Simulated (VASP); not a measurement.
# H4C in VASP: further runs, part 3 of 3

VASP 6.6.1. Earlier steps stand in the parts before.

## 4. Single point, PBE+D3(BJ)

Input file INCAR:

```
  PREC = Accurate
  ENCUT = 520
  EDIFF = 1E-6
  ISMEAR = -1
  SIGMA = 0.05
  LREAL = Auto
  LASPH = True
  NELM = 120
  ALGO = Normal
  ISIF = 2
  LWAVE = False
  LCHARG = True
  GGA = PE
  IVDW = 12
  LELF = True
  LVHAR = True
  NBANDS = 58
  GGA_COMPAT = False
```

Input file KPOINTS:

```
Automatic mesh
0
Gamma
  1 1 1
```

Input file POSCAR:

```
H4C
1.0
    7.9581140000      0.0000000000      0.0000000000
    0.0000000000      7.9581140000      0.0000000000
    0.0000000000      0.0000000000      7.9581140000
C H
8 32
Direct
    0.2733561000      0.5209609000      0.0704759000
    0.6624302000      0.1838292000      0.4211334000
    0.9375682000      0.7534987000      0.3570150000
    0.6442322000      0.2488307000      0.8947742000
    0.9698614000      0.6821476000      0.8776705000
    0.3037186000      0.0055586000      0.1814132000
    0.3690562000      0.9013473000      0.6509860000
    0.1338164000      0.3912399000      0.5395978000
    0.3366442000      0.5394004000      0.1904885000
    0.1398972000      0.4993008000      0.0921092000
    0.3274058000      0.4126085000      0.0065475000
    0.2894773000      0.6325337000     -0.0072419000
    0.7069836000      0.2794803000      0.5083934000
    0.5304232000      0.2061640000      0.3924324000
    0.6764669000      0.0600689000      0.4780087000
    0.7358470000      0.1896037000      0.3056992000
    1.0491464000      0.8191993000      0.4015366000
    0.9238607000      0.6355063000      0.4251204000
    0.9501593000      0.7277219000      0.2231290000
    0.8271065000      0.8315672000      0.3782741000
    0.7159508000      0.3360489000      0.9722201000
    0.5908214000      0.1507510000      0.9739960000
    0.7268228000      0.1921635000      0.8014142000
    0.5433340000      0.3163593000      0.8314664000
    1.0651600000      0.7458441000      0.9525663000
    0.8784097000      0.6231536000      0.9607653000
    1.0293598000      0.5863905000      0.7999598000
    0.9065160000      0.7732023000      0.7973907000
    0.3633020000     -0.0792671000      0.2708718000
    0.1703364000     -0.0240270000      0.1723392000
    0.3622260000     -0.0092849000      0.0585108000
    0.3190098000      0.1348137000      0.2239309000
    0.4922013000      0.8414852000      0.6514926000
    0.2809763000      0.8239538000      0.5802709000
    0.3785455000      1.0247708000      0.5924622000
    0.3245017000      0.9151795000      0.7797183000
    0.2126935000      0.4696858000      0.6194294000
    0.0528609000      0.3133308000      0.6178590000
    0.2130233000      0.3110522000      0.4618505000
    0.0566880000      0.4708908000      0.4592525000
```

Potentials or basis: VASP PAW PBE potentials, release 64 (C, H).

Launch:

```console
> cat potpaw_PBE.64/C/POTCAR potpaw_PBE.64/H/POTCAR > POTCAR
> mpirun -np 1 vasp_gam > vasp.out
```

OUTCAR:

```text
PREC = Accurate
   ENCUT = 520
   EDIFF = 1E-6
   ISMEAR = -1
   LREAL = Auto
   LASPH = True
   NELM = 120
   ISIF = 2
   GGA = PE
   IVDW = 12
 IVDW          = 12

 ion  position               nearest neighbor table
   1  0.273  0.521  0.070-   9 1.09  10 1.09  12 1.09  11 1.09
   2  0.662  0.184  0.421-  16 1.09  14 1.09  15 1.09  13 1.09
   3  0.938  0.753  0.357-  20 1.09  17 1.09  19 1.09  18 1.09
   4  0.644  0.249  0.895-  22 1.09  24 1.09  21 1.09  23 1.09
   5  0.970  0.682  0.878-  27 1.09  28 1.09  25 1.09  26 1.09
   6  0.304  0.006  0.181-  29 1.09  31 1.09  30 1.09  32 1.09
   7  0.369  0.901  0.651-  36 1.09  35 1.09  33 1.09  34 1.09
   8  0.134  0.391  0.540-  40 1.09  38 1.09  37 1.09  39 1.09
   9  0.337  0.539  0.190-   1 1.09
  10  0.140  0.499  0.092-   1 1.09
  11  0.327  0.413  0.007-   1 1.09
  12  0.289  0.633  0.993-   1 1.09
  13  0.707  0.279  0.508-   2 1.09
  14  0.530  0.206  0.392-   2 1.09
[... 24 lines left out ...]
  39  0.213  0.311  0.462-   8 1.09
  40  0.057  0.471  0.459-   8 1.09

  LATTYP: Found a simple cubic cell.
 ALAT       =     7.9581140000

  Lattice vectors:

 A1 = (   7.9581140000,   0.0000000000,   0.0000000000)
 A2 = (   0.0000000000,   7.9581140000,   0.0000000000)
 A3 = (   0.0000000000,   0.0000000000,   7.9581140000)

Analysis of symmetry for initial positions (statically):
=====================================================================
 Subroutine PRICEL returns:
 Original cell was already a primitive cell.

 Routine SETGRP: Setting up the symmetry group for a
 simple cubic supercell.

 Subroutine GETGRP returns: Found  1 space group operations
 (whereof  1 operations were pure point group operations)
 out of a pool of 48 trial point group operations.

The static configuration has the point symmetry C_1 .

Analysis of symmetry for dynamics (positions and initial velocities):
=====================================================================
 Subroutine PRICEL returns:
 Original cell was already a primitive cell.

[... 183 lines left out ...]
   LORBIT       =      0    0 simple, 1 ext, 2 COOP (PROOUT), +10 PAW based schemes
   GGA     = PE    functional components
   LHFCALC =     F    Hartree Fock is set to
   AEXX    =    0.0000 exact exchange contribution
   IVDW    =    12    specifies the selected vdW correction
   LEPSILON=     F    determine dielectric tensor
   LRPA    =     F    only Hartree local field effects (RPA)
 non-spin polarized calculation
  energy-cutoff  :      520.00
  volume of cell :      504.00
 maximum number of plane-waves:      6759
 NGX is ok and might be reduce to    60

 number of electron      64.0000000 magnetization

 Free energy of the ion-electron system (eV)
  ---------------------------------------------------
  ext. energy  EPLUGINS =         0.00000000
  ---------------------------------------------------
  free energy    TOTEN  =      -191.94319071 eV

  energy without entropy =     -191.94319071  energy(sigma->0) =     -191.94319071

 E-fermi :  -5.4380     XC(G=0):  -5.4766

 val. band max:       -6.6420956983   @ k =   0.0000   0.0000   0.0000
 cond. band min:       0.5607091398   @ k =   0.0000   0.0000   0.0000
 fundamental gap:      7.2028048381
 Fermi energy:        -5.4380491336

 k-point     1 :       0.0000    0.0000    0.0000
  band No.  band energies     occupation
      1     -15.3765      2.00000
      2     -15.1495      2.00000
      3     -15.0801      2.00000
      4     -15.0014      2.00000
      5     -14.9671      2.00000
      6     -14.9142      2.00000
[... 36 lines left out ...]
     43       3.8173      0.00000
     44       3.9098      0.00000
 [bands above 44 left out]

------------------------ aborting loop because EDIFF is reached ----------------------------------------

 Edisp (eV)   -1.05373

 E8    (eV) :    -0.2188

  FORCE on cell =-STRESS in cart. coord.  units (eV):
  Direction    XX          YY          ZZ          XY          YZ          ZX
  --------------------------------------------------------------------------------------
  -------------------------------------------------------------------------------------
  Total       2.58633     2.27601     3.14952    -0.77911    -0.42957     0.40703
  in kB       8.22175     7.23526    10.01210    -2.47672    -1.36556     1.29392
  external pressure =        8.49 kB  Pullay stress =        0.00 kB

 VOLUME and BASIS-vectors are now :
 -----------------------------------------------------------------------------
  energy-cutoff  :      520.00
  volume of cell :      504.00
      direct lattice vectors                 reciprocal lattice vectors
     7.958114000  0.000000000  0.000000000     0.125657913  0.000000000  0.000000000
     0.000000000  7.958114000  0.000000000     0.000000000  0.125657913  0.000000000
     0.000000000  0.000000000  7.958114000     0.000000000  0.000000000  0.125657913

 POSITION                                       TOTAL-FORCE (eV/Angst)
 -----------------------------------------------------------------------------------
      2.17540      4.14587      0.56086         0.152101     -0.092825      0.077647
      5.27170      1.46293      3.35143         0.071525      0.071697     -0.037913
      7.46127      5.99643      2.84117        -0.107067      0.049790     -0.061319
      5.12687      1.98022      7.12072         0.037926     -0.032420      0.002336
      7.71827      5.42861      6.98460        -0.106873      0.171544     -0.159110
      2.41703      0.04424      1.44371        -0.017094     -0.005966     -0.018804
[... 32 lines left out ...]
      1.69526      2.47539      3.67546         0.105148     -0.137830     -0.113040
      0.45113      3.74740      3.65478         0.078227     -0.095095     -0.031335
 -----------------------------------------------------------------------------------
    total drift:                                0.007399      0.012956      0.004169

  FREE ENERGIE OF THE ION-ELECTRON SYSTEM (eV)
  ---------------------------------------------------
  free  energy   TOTEN  =      -192.9969193366 eV

  energy  without entropy=     -192.9969193365  energy(sigma->0) =     -192.99691934
```

OSZICAR:

```text
N       E                     dE             d eps       ncg     rms          rms(c)
DAV:   1     0.350780483015E+03    0.35078E+03   -0.27273E+04   116   0.910E+02
DAV:   2    -0.156123430884E+03   -0.50690E+03   -0.48553E+03   150   0.207E+02
DAV:   3    -0.216611229090E+03   -0.60488E+02   -0.60161E+02   160   0.726E+01
DAV:   4    -0.218465863450E+03   -0.18546E+01   -0.18511E+01   144   0.155E+01
DAV:   5    -0.218509997310E+03   -0.44134E-01   -0.44123E-01   152   0.226E+00    0.249E+01
DAV:   6    -0.195491395869E+03    0.23019E+02   -0.41582E+01   136   0.188E+01    0.116E+01
DAV:   7    -0.192678882970E+03    0.28125E+01   -0.76871E+00   144   0.822E+00    0.692E+00
DAV:   8    -0.192035746869E+03    0.64314E+00   -0.21822E+00   144   0.457E+00    0.288E+00
DAV:   9    -0.191929274727E+03    0.10647E+00   -0.22592E-01   136   0.142E+00    0.101E+00
DAV:  10    -0.191939692443E+03   -0.10418E-01   -0.69269E-02   136   0.807E-01    0.229E-01
DAV:  11    -0.191943865838E+03   -0.41734E-02   -0.41922E-03   136   0.289E-01    0.261E-01
DAV:  12    -0.191943465614E+03    0.40022E-03   -0.10340E-03   152   0.132E-01    0.127E-01
DAV:  13    -0.191943257818E+03    0.20780E-03   -0.66699E-04   136   0.804E-02    0.507E-02
DAV:  14    -0.191943195235E+03    0.62583E-04   -0.15177E-04   136   0.497E-02    0.131E-02
DAV:  15    -0.191943196659E+03   -0.14241E-05   -0.32657E-05   152   0.236E-02    0.163E-02
DAV:  16    -0.191943193341E+03    0.33185E-05   -0.84546E-06   152   0.100E-02    0.117E-02
DAV:  17    -0.191943191231E+03    0.21098E-05   -0.31999E-06   136   0.742E-03    0.352E-03
DAV:  18    -0.191943190709E+03    0.52149E-06   -0.10646E-06   112   0.469E-03
   1 F= -.19299692E+03 E0= -.19299692E+03  d E =-.113362E-09
```

stdout:

```text
POSCAR found type information on POSCAR C H
 POSCAR found :  2 types and      40 ions
 scaLAPACK will be used
 LDA part: xc-table for (Slater+PW92), standard interpolation
 POSCAR, INCAR and KPOINTS ok, starting setup
 FFT: planning ... GRIDC
 FFT: planning ... GRID_SOFT
 FFT: planning ... GRID
 WAVECAR not read
 entering main loop
```

Wall time 88 s (1 thread of Intel Xeon 8481C, shared host); peak memory 0.5 GiB.

What came out:

```
Free energy                : -192.9969 eV
Pressure                   : 0.8 GPa
Largest force              : 0.257 eV/Å
Band gap on the k mesh     : 7.20 eV
Dispersion energy per atom : -0.026 eV
```

Forces in eV/Å, atoms in the order of the input:
```
C    0.152 -0.093  0.078
C    0.072  0.072 -0.038
C   -0.107  0.050 -0.061
C    0.038 -0.032  0.002
C   -0.107  0.172 -0.159
C   -0.017 -0.006 -0.019
C   -0.050  0.017  0.059
C    0.030 -0.110 -0.028
H    0.123  0.006  0.202
H   -0.091 -0.041  0.052
H    0.077 -0.145 -0.071
H    0.097  0.047 -0.044
H    0.068  0.122  0.106
H   -0.124  0.028 -0.032
H    0.005 -0.131  0.083
H    0.090 -0.001 -0.159
H    0.127  0.067  0.081
H   -0.151  0.050  0.045
H    0.004 -0.003 -0.073
H   -0.155  0.126  0.012
H    0.088  0.137  0.121
H   -0.065 -0.107  0.103
H    0.105 -0.073 -0.110
H   -0.122  0.085 -0.113
H   -0.035  0.104 -0.019
H   -0.151 -0.092  0.106
H    0.043 -0.060 -0.052
H   -0.147  0.126 -0.142
H    0.063 -0.097  0.097
H   -0.167 -0.028 -0.024
H    0.068  0.014 -0.135
H    0.006  0.146  0.020
H    0.196 -0.091  0.009
H   -0.127 -0.127 -0.077
H    0.009  0.133 -0.045
H   -0.064 -0.013  0.131
H    0.144  0.120  0.102
H   -0.106 -0.138  0.133
H    0.105 -0.138 -0.113
H    0.078 -0.095 -0.031
```

Caveat: the k points lie up to 0.79 Å⁻¹ apart.

## 5. Relaxation of the atoms, PBE+D3(BJ)

Input file INCAR:

```
PREC = Accurate
ENCUT = 520
EDIFF = 1E-7
ISMEAR = -1
SIGMA = 0.05
LREAL = Auto
LASPH = T
NELM = 120
ALGO = Normal
ISIF = 2
LWAVE = F
LCHARG = F
GGA = PE
IVDW = 12
IBRION = 2
NSW = 35
EDIFFG = -0.3
GGA_COMPAT = F
NELMIN = 4
```

KPOINTS is that of step 4.

POSCAR is that of step 4.

Launch:

```console
> cat potpaw_PBE.64/C/POTCAR potpaw_PBE.64/H/POTCAR > POTCAR
> mpirun -np 1 vasp_gam > vasp.out
```

Wall time 41 s (1 thread of Intel Xeon 8481C, shared host); peak memory 0.5 GiB.

The run converged. Its results:

```
Free energy                  : -192.9969 eV
Pressure after relaxing      : 0.8 GPa
Largest force after relaxing : 0.257 eV/Å
Band gap on the k mesh       : 7.20 eV
Dispersion energy per atom   : -0.026 eV
```

Forces in eV/Å, atoms in the order of the input:
```
C    0.152 -0.093  0.078
C    0.072  0.072 -0.038
C   -0.107  0.050 -0.061
C    0.038 -0.032  0.002
C   -0.107  0.172 -0.159
C   -0.017 -0.006 -0.019
C   -0.050  0.017  0.059
C    0.030 -0.110 -0.028
H    0.123  0.006  0.202
H   -0.091 -0.041  0.052
H    0.077 -0.145 -0.071
H    0.097  0.047 -0.044
H    0.068  0.122  0.106
H   -0.124  0.028 -0.032
H    0.005 -0.131  0.083
H    0.090 -0.001 -0.159
H    0.127  0.067  0.081
H   -0.151  0.050  0.045
H    0.004 -0.003 -0.073
H   -0.155  0.126  0.012
H    0.088  0.138  0.121
H   -0.065 -0.107  0.103
H    0.105 -0.073 -0.110
H   -0.122  0.085 -0.113
H   -0.035  0.104 -0.019
H   -0.151 -0.092  0.106
H    0.043 -0.060 -0.052
H   -0.147  0.126 -0.142
H    0.063 -0.097  0.097
H   -0.167 -0.028 -0.024
H    0.068  0.014 -0.135
H    0.006  0.146  0.020
H    0.197 -0.091  0.009
H   -0.127 -0.127 -0.077
H    0.009  0.133 -0.045
H   -0.064 -0.013  0.131
H    0.144  0.120  0.103
H   -0.106 -0.138  0.133
H    0.105 -0.138 -0.113
H    0.078 -0.095 -0.031
```

Stress tensor (GPa, compression positive):
```
 0.82 -0.25  0.13
-0.25  0.72 -0.14
 0.13 -0.14  1.00
```

Final structure:
```
C H
1.0
     7.95811    0.00000    0.00000
     0.00000    7.95811    0.00000
     0.00000    0.00000    7.95811
C H
8 32
Direct
  0.27336 0.52096 0.07048
  0.66243 0.18383 0.42113
  0.93757 0.75350 0.35702
  0.64423 0.24883 0.89477
  0.96986 0.68215 0.87767
  0.30372 0.00556 0.18141
  0.36906 0.90135 0.65099
  0.13382 0.39124 0.53960
  0.33664 0.53940 0.19049
  0.13990 0.49930 0.09211
  0.32741 0.41261 0.00655
  0.28948 0.63253 0.99276
  0.70698 0.27948 0.50839
  0.53042 0.20616 0.39243
  0.67647 0.06007 0.47801
  0.73585 0.18960 0.30570
  0.04915 0.81920 0.40154
  0.92386 0.63551 0.42512
  0.95016 0.72772 0.22313
  0.82711 0.83157 0.37827
  0.71595 0.33605 0.97222
  0.59082 0.15075 0.97400
  0.72682 0.19216 0.80141
  0.54333 0.31636 0.83147
  0.06516 0.74584 0.95257
  0.87841 0.62315 0.96077
  0.02936 0.58639 0.79996
  0.90652 0.77320 0.79739
  0.36330 0.92073 0.27087
  0.17034 0.97597 0.17234
  0.36223 0.99072 0.05851
  0.31901 0.13481 0.22393
  0.49220 0.84149 0.65149
  0.28098 0.82395 0.58027
  0.37855 0.02477 0.59246
  0.32450 0.91518 0.77972
  0.21269 0.46969 0.61943
  0.05286 0.31333 0.61786
  0.21302 0.31105 0.46185
  0.05669 0.47089 0.45925
```

Levels at points of the mesh, in eV from the valence-band top:
```
           k point  band 29  band 30  band 31  band 32  band 33  band 34  band 35  band 36
(0.00, 0.00, 0.00)    -0.26    -0.24    -0.07     0.00     7.20     9.12     9.31     9.45
```

Caveat: the k points lie up to 0.79 Å⁻¹ apart; the relaxation stopped at its first step, so nothing moved; the relaxation stopped at a loose force limit of 0.3 eV/Å, so its end isn't a converged minimum.

## 6. Single point, PBE+D3(BJ)

Input file INCAR:

```
SYSTEM = H4C
PREC = Accurate ; ENCUT = 520
EDIFF = 1E-6 ; ISMEAR = -1
SIGMA = 0.05 ; LREAL = Auto
LASPH = .TRUE. ; NELM = 120
ALGO = Normal ; ISIF = 2
LWAVE = .FALSE. ; LCHARG = .FALSE.
GGA = PE ; IVDW = 12
NBANDS = 58 ; GGA_COMPAT = .FALSE.
```

Input file KPOINTS:

```
regular mesh
0
G
  1 1 1
  0 0 0
```

Input file POSCAR:

```
H4C
1.0
    7.9581140000      0.0000000000      0.0000000000
    0.0000000000      7.9581140000      0.0000000000
    0.0000000000      0.0000000000      7.9581140000
C H
8 32
Direct
    0.3738448582      0.5520654768      0.0483908625
    0.6884420103      0.2700137244      0.3707913709
    0.8229085434      0.8860265133      0.3297514964
    0.6666152307      0.1476354825      0.9052396083
    0.8895072375      0.6993742487      0.8734732878
    0.2548216826     -0.0065467773      0.2202029275
    0.4440499344      0.8340544003      0.7245937919
    0.2111806893      0.3047832690      0.5648574524
    0.4986608636      0.5332419214     -0.0036189479
    0.3417015640      0.6701839154      0.1124763983
    0.3114934016      0.4500563827      0.1144115302
    0.2910991222      0.5450035021     -0.0571743506
    0.8158591345      0.2825669499      0.3126620202
    0.6498273335      0.3795622933      0.4298505902
    0.7192784622      0.1963781871      0.4744088863
    0.5999914050      0.1898691072      0.2931222146
    0.7760884049      0.8047635407      0.4209791415
    0.9209217159      0.8382639404      0.2372170090
    0.8874590135      1.0084550184      0.3674865678
    0.7101180003      0.8933775013      0.2491293791
    0.5710146902      0.1285229138      0.8060578172
    0.7287153715      0.2628386575      0.9520346152
    0.7492227430      0.0380115188      0.8898842113
    0.5759404804      0.1065704764      1.0143609403
    0.9398081003      0.5845606132      0.9326581650
    0.7805869582      0.7247068841      0.9507152071
    0.8279222942      0.6431423325      0.7615749159
    0.9660454726      0.8080683438      0.8325590712
    0.3198245212      0.0277327015      0.3312845229
    0.1229688341     -0.0452242830      0.2712326061
    0.3237199166     -0.0981765278      0.1570472602
    0.2326179293      0.1060427131      0.1402844945
    0.5528571217      0.8694271030      0.6557081238
    0.3746867662      0.7343951092      0.6515739785
    0.3575595926      0.9104041485      0.7677321536
    0.4838709272      0.7590617576      0.8472233497
    0.3285074831      0.2356337192      0.5914215353
    0.1311994274      0.3433351168      0.6758762189
    0.1330340329      0.2121105579      0.4840217167
    0.2463774708      0.4348894726      0.5246343543
```

Potentials or basis: VASP PAW PBE potentials, release 64 (C, H).

Launch:

```console
> cat potpaw_PBE.64/C/POTCAR potpaw_PBE.64/H/POTCAR > POTCAR
> mpirun -np 1 vasp_gam > vasp.out
```

It took 77 s on 1 thread of Intel Xeon 8481C, shared host; peak memory 0.46 GiB.

Results (log left out):

```yaml
Free_energy: -190.2204 eV
Pressure: 0.0 GPa
Largest_force: 6.885 eV/Å
Band_gap_on_the_k_mesh: 6.44 eV
Dispersion_energy_per_atom: -0.026 eV
```

Forces on the atoms (eV/Å):
```
C   -1.304 -0.029 -0.036
C    0.996 -1.802 -1.970
C    1.587  1.519 -3.029
C   -2.031 -2.021  2.082
C   -1.049 -1.374 -0.952
C   -3.313  1.443  0.827
C    2.268 -6.474  0.586
C   -1.009 -0.056  0.299
H    0.315 -0.104  0.660
H    0.639 -0.207 -0.081
H    0.866 -0.554  0.895
H   -0.529  0.544 -1.316
H   -0.857  0.301 -0.275
H   -1.162  2.120  0.102
H    0.324 -1.545  1.778
H    0.563  1.298  0.485
H    0.366 -1.297  1.872
H   -0.870 -0.582  1.113
H   -1.456 -1.087  0.097
H    0.211  1.041 -0.035
H    0.677  1.405 -0.391
H   -0.383 -0.138 -0.987
H    0.368  0.368  0.163
H    1.385  0.487 -0.869
H    0.999  0.644  0.011
H   -0.177  0.894  0.428
H    0.275  0.360 -0.167
H    0.015 -0.597  0.657
H    0.876  0.560  0.910
H    1.883  0.030 -1.061
H    0.599 -1.431 -0.994
H    0.266 -0.396  0.261
H    0.584  0.865 -0.379
H    0.452  0.555  0.196
H   -3.152  3.993  1.264
H   -0.191  1.152 -1.913
H   -0.299  0.265  0.561
H    0.718 -1.031 -0.234
H    0.798  1.802  0.434
H   -0.246 -0.922 -0.993
```

Stress tensor (GPa, compression positive):
```
-0.98 -2.69  0.24
-2.69  0.48 -0.62
 0.24 -0.62  0.58
```

Levels at points of the mesh, in eV from the valence-band top:
| k point | band 30 | band 31 | band 32 | band 33 | band 34 | band 35 |
| --- | --- | --- | --- | --- | --- | --- |
| (0.00, 0.00, 0.00) | -0.19 | -0.14 | 0.00 | 6.44 | 8.38 | 8.54 |

Caveat: the k points lie up to 0.79 Å⁻¹ apart.

## 7. Summary

```csv
task,cell,gap on the mesh (eV),pressure (GPa),largest force (eV/Å)
single point,"as given, atomic positions A",6.36,-1.5,4.98
single point,"as given, atomic positions B",6.80,2.5,5.85
single point,"as given, atomic positions C",7.20,0.8,0.26
relaxation of the atoms,"atoms relaxed, atomic positions C",7.20,0.8,0.26
single point,"as given, atomic positions D",6.44,0.0,6.89
```

Alike in all rows: level PBE+D3(BJ); potentials or basis VASP PAW PBE potentials, release 64 (C, H); no spin polarisation; k mesh 1 × 1 × 1; cutoff (eV) 520; smearing fermi-dirac 0.05 eV.

Caveats: all runs use coarse meshes; the atoms stand as in a frame of molecular dynamics (at least some runs); the relaxation stopped at its first step, so nothing moved (at least some runs); the relaxation stopped at a loose force limit of 0.3 eV/Å, so its end isn't a converged minimum (at least some runs).

Absolute energies hang on the potentials; compare differences alone.
